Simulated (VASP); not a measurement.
# CdO (Fm-3m) in VASP: single point with PBEsol

Aim: the single point of CdO with PBEsol.

Program: VASP 6.6.1. These are calculated values, not measurements. Logs are shortened: lines on timing, memory, paths and dates and some standing lists are left out, and cuts for length are marked.

### Step 1. The cell of the first run

The structure is cubic, space group Fm-3m (No. 225). Conventional cell: a = 4.699 Å, b = 4.699 Å, c = 4.699 Å, α = 90.00°, β = 90.00°, γ = 90.00°. Cd (site symmetry m-3m) has 6 O at 2.35 Å within 3.1 Å. O (site symmetry m-3m) has 6 Cd at 2.35 Å within 3.1 Å.

### Step 2. Single point, PBEsol

The input, INCAR:

```
SYSTEM = CdO
ALGO = Normal
EDIFF = 1E-6
ENCUT = 600
GGA = PS
GGA_COMPAT = .FALSE.
ISIF = 2
ISMEAR = 1
LASPH = .TRUE.
LCHARG = .TRUE.
LELF = .TRUE.
LREAL = .FALSE.
LVHAR = .TRUE.
LWAVE = .FALSE.
NBANDS = 16
NELM = 120
PREC = Accurate
SIGMA = 0.01
```

The input, KPOINTS:

```
k-points
0
G
  5 5 5
  0 0 0
```

The input, POSCAR:

```
CdO
1.0
    0.0000000000      2.3495000000      2.3495000000
    2.3495000000      0.0000000000      2.3495000000
    2.3495000000      2.3495000000      0.0000000000
Cd O
1 1
Direct
    0.0000000000      0.0000000000      0.0000000000
    0.5000000000      0.5000000000      0.5000000000
```

Potentials or basis: VASP PAW PBE potentials, release 64 (Cd, O).

Started as:

```bash
cat potpaw_PBE.64/Cd/POTCAR potpaw_PBE.64/O/POTCAR > POTCAR
mpirun -np 1 vasp_std > vasp.out
```

OUTCAR:

```text
SYSTEM = CdO
   EDIFF = 1E-6
   ENCUT = 600
   GGA = PS
   ISIF = 2
   ISMEAR = 1
   LASPH = .TRUE.
   LREAL = .FALSE.
   NELM = 120
   PREC = Accurate

 ion  position               nearest neighbor table
   1  0.000  0.000  0.000-   2 2.35   2 2.35   2 2.35   2 2.35   2 2.35   2 2.35
   2  0.500  0.500  0.500-   1 2.35   1 2.35   1 2.35   1 2.35   1 2.35   1 2.35

  LATTYP: Found a face centered cubic cell.
 ALAT       =     4.6990000000

  Lattice vectors:

 A1 = (   0.0000000000,   2.3495000000,   2.3495000000)
 A2 = (   2.3495000000,   0.0000000000,   2.3495000000)
 A3 = (   2.3495000000,   2.3495000000,   0.0000000000)

Analysis of symmetry for initial positions (statically):
=====================================================================
 Subroutine PRICEL returns:
 Original cell was already a primitive cell.

 Routine SETGRP: Setting up the symmetry group for a
 face centered cubic supercell.

 Subroutine GETGRP returns: Found 48 space group operations
 (whereof 48 operations were pure point group operations)
 out of a pool of 48 trial point group operations.

The static configuration has the point symmetry O_h .

Analysis of symmetry for dynamics (positions and initial velocities):
=====================================================================
 Subroutine PRICEL returns:
 Original cell was already a primitive cell.

 Routine SETGRP: Setting up the symmetry group for a
 face centered cubic supercell.

 Subroutine GETGRP returns: Found 48 space group operations
 (whereof 48 operations were pure point group operations)
 out of a pool of 48 trial point group operations.

The dynamic configuration has the point symmetry O_h .

 Subroutine INISYM returns: Found 48 space group operations
 (whereof 48 operations are pure point group operations),
 and found     1 'primitive' translations

----------------------------------------------------------------------------------------

                                     Primitive cell

  volume of cell :      25.9392

  direct lattice vectors                    reciprocal lattice vectors
     0.000000000  2.349500000  2.349500000    -0.212811236  0.212811236  0.212811236
     2.349500000  0.000000000  2.349500000     0.212811236 -0.212811236  0.212811236
     2.349500000  2.349500000  0.000000000     0.212811236  0.212811236 -0.212811236

  length of vectors
     3.322694765  3.322694765  3.322694765     0.368599874  0.368599874  0.368599874

[... 64 lines left out ...]
   NELM   =    120;   NELMIN=  2; NELMDL= -5     # of ELM steps
   EDIFF  = 0.1E-05   stopping-criterion for ELM
   LREAL  =      F    real-space projection
   EDIFFG = 0.1E-04   stopping-criterion for IOM
   NSW    =      0    number of steps for IOM
   IBRION =     -1    ionic relax: 0-MD 1-quasi-New 2-CG
   NFREE  =      0    steps in history (QN), initial steepest desc. (CG)
   ISIF   =      2    stress and relaxation
   ISYM   =      2    0-nonsym 1-usesym 2-fastsym
   POTIM  = 0.5000    time-step for ionic-motion
   TEBEG  =    0.0;   TEEND  =   0.0 temperature during run
   PSTRESS=    0.0 pullay stress
   NELECT =      18.0000    total number of electrons
   NUPDOWN=      -1.0000    fix difference up-down
   EMIN   =  10.00;   EMAX   =-10.00  energy-range for DOS
   EFERMI =   0.00;   METHOD = LEGACY
   ISMEAR =     1;   SIGMA  =   0.01  broadening in eV -4-tet -1-fermi 0-gaus
   EFERMI_NEDOS =   21; number of points for ismear=-14 and -15
   IALGO  =     38    algorithm
   IMIX   =      4    mixing-type and parameters
     AMIX     =   0.40;   BMIX     =  1.00
     AMIX_MAG =   1.60;   BMIX_MAG =  1.00
  volume/ion in A,a.u.               =      12.97        87.52
  Fermi-wavevector in a.u.,A,eV,Ry     =   1.449373  2.738918 28.581522  2.100683
  Thomas-Fermi vector in A             =   2.567107
   LORBIT       =      0    0 simple, 1 ext, 2 COOP (PROOUT), +10 PAW based schemes
   GGA     = PS    functional components
   LHFCALC =     F    Hartree Fock is set to
   AEXX    =    0.0000 exact exchange contribution
   IVDW    =     0    specifies the selected vdW correction
   LEPSILON=     F    determine dielectric tensor
   LRPA    =     F    only Hartree local field effects (RPA)
 non-spin polarized calculation
 Methfessel and Paxton  Order N= 1 SIGMA  =   0.01
  energy-cutoff  :      600.00
  volume of cell :       25.94
 maximum number of plane-waves:       893
   NGX = 13   NGY = 13   NGZ = 13

 number of electron      18.0000002 magnetization

 Free energy of the ion-electron system (eV)
  ---------------------------------------------------
  ext. energy  EPLUGINS =         0.00000000
  ---------------------------------------------------
  free energy    TOTEN  =        -8.49998994 eV

  energy without entropy =       -8.50002385  energy(sigma->0) =       -8.50000124

 E-fermi :   1.7605     XC(G=0): -11.9646

 val. band max:        1.7546209998   @ k =   0.4000   0.0000   0.0000
 cond. band min:       3.7740205167   @ k =   0.2000   0.0000   0.0000
 fundamental gap:      2.0193995169
 Fermi energy:         1.7604617041

 k-point     1 :       0.0000    0.0000    0.0000
  band No.  band energies     occupation
      1     -15.4463      2.00000
      2      -4.7813      2.00000
      3      -4.7813      2.00000
      4      -4.7813      2.00000
      5      -4.4772      2.00000
      6      -4.4772      2.00000
[... 167 lines left out ...]
      3      -5.0449      2.00000
      4      -4.8831      2.00000
      5      -4.1745      2.00000
      6      -4.0399      2.00000
[... 8 lines left out ...]
     15      21.8435      0.00000
     16      26.8550      0.00000

------------------------ aborting loop because EDIFF is reached ----------------------------------------

  FORCE on cell =-STRESS in cart. coord.  units (eV):
  Direction    XX          YY          ZZ          XY          YZ          ZX
  --------------------------------------------------------------------------------------
  -------------------------------------------------------------------------------------
  Total        0.1071577      0.1071577      0.1071577      0.0000000      0.0000000     -0.0000000
  in kB        6.6187781      6.6187781      6.6187781      0.0000000      0.0000000     -0.0000000
  external PRESSURE =       6.6187781 kB  Pullay stress =       0.0000000 kB

 VOLUME and BASIS-vectors are now :
 -----------------------------------------------------------------------------
  energy-cutoff  :      600.00
  volume of cell :       25.94
      direct lattice vectors                 reciprocal lattice vectors
     0.000000000  2.349500000  2.349500000    -0.212811236  0.212811236  0.212811236
     2.349500000  0.000000000  2.349500000     0.212811236 -0.212811236  0.212811236
     2.349500000  2.349500000  0.000000000     0.212811236  0.212811236 -0.212811236

 POSITION                                       TOTAL-FORCE (eV/Angst)
 -----------------------------------------------------------------------------------
      0.00000      0.00000      0.00000         0.000000      0.000000      0.000000
      2.34950      2.34950      2.34950        -0.000000     -0.000000     -0.000000
 -----------------------------------------------------------------------------------
    total drift:                                0.000000      0.000000      0.000000

  FREE ENERGIE OF THE ION-ELECTRON SYSTEM (eV)
  ---------------------------------------------------
  free  energy   TOTEN  =        -8.4999899406 eV

  energy  without entropy=       -8.5000238501  energy(sigma->0) =       -8.50000124
```

stdout:

```text
POSCAR found type information on POSCAR CdO
 POSCAR found :  2 types and       2 ions
 scaLAPACK will be used
 -----------------------------------------------------------------------------
|                                                                             |
|                                                                             |
|     You enforced a specific xc type in the INCAR file but a different       |
|     I HOPE YOU KNOW WHAT YOU ARE DOING!                                     |
|                                                                             |
 -----------------------------------------------------------------------------

 LDA part: xc-table for (Slater+PW92), standard interpolation
 POSCAR, INCAR and KPOINTS ok, starting setup
 FFT: planning ... GRIDC
 FFT: planning ... GRID_SOFT
 FFT: planning ... GRID
 WAVECAR not read
 entering main loop
```

Run time: 7.5 s. Hardware: 1 thread of AMD EPYC 7R13 (Zen 3), shared host; peak memory 0.12 GiB.

What came out:

```
Free energy            : -8.5000 eV
Pressure               : 0.7 GPa
Band gap on the k mesh : zero (bands 9 and 10 overlap by 0.41 eV)
```

Caveat: the k points lie up to 0.46 Å⁻¹ apart; semilocal functionals underestimate gaps, and a narrow one can read as zero; the PAW data sets were made with another functional, which shifts forces and pressure a little.

The gap in the log of VASP goes by the Fermi energy; the results here count the filled bands.